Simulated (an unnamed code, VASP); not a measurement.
# AlAs, level by level in two programs

```xyz
2
Lattice="0.0000 2.8859 2.8859 2.8859 0.0000 2.8859 2.8859 2.8859 0.0000" Properties=species:S:1:pos:R:3 pbc="T T T"
As    4.3289    4.3289    4.3289
Al    0.0000    0.0000    0.0000
```

Single points on this cell with VASP 6.6.1 and the unnamed code. Each row is one pair of runs. Alike in all rows: spin: off; k mesh: 8 × 8 × 8; smearing: fermi-dirac, width 0.05 eV.

| level | VASP's potentials, cutoff | unnamed code's potentials, cutoff | gap on the k mesh at the Fermi level (eV), VASP | gap on the k mesh at the Fermi level (eV), the unnamed code | least direct gap on the mesh (eV), VASP | least direct gap on the mesh (eV), the unnamed code | pressure (GPa), VASP | pressure (GPa), the unnamed code |
| --- | --- | --- | --- | --- | --- | --- | --- | --- |
| LDA | VASP PAW LDA potentials, release 64 (As, Al), 500 eV | unnamed-code PAW, 420 eV | 1.43 | 1.40 | 1.43 | 1.40 | -4.6 | -4.8 |
| RPBE+D4 | VASP PAW PBE potentials, release 64 (As, Al), 500 eV | unnamed-code PAW, 420 eV | 1.62 | 1.62 | 1.74 | 1.73 | -4.6 | -4.7 |
| PBE exchange alone | VASP PAW PBE potentials, release 64 (As, Al), 500 eV | unnamed-code PAW, 420 eV | 1.69 | 1.69 | 1.69 | 1.69 | 6.0 | 5.7 |
| r2SCAN | VASP PAW PBE potentials, release 64 (As, Al), 550 eV | unnamed-code PAW, 500 eV | 1.88 | 1.88 | 2.21 | 2.22 | -3.4 | -3.4 |

Gap on the k mesh at the fermi level (eV): the two programs differ by at most 0.029; least direct gap on the mesh (eV): the two programs differ by at most 0.032; pressure (GPa): the two programs differ by at most 0.32.

VASP's potentials hold 8 valence electrons a cell and the unnamed code's 18, so a difference there can come from the potentials and not from the codes.

Wall times: LDA single point in the unnamed code, 0.48 s on 2 threads; r2SCAN single point in the unnamed code, 2.6 s on 2 threads. Between them, the runs used 1 to 2 threads of various AMD EPYC and Intel Xeon processors. The hosts were shared, so the times are rough. The unnamed code was a development build.
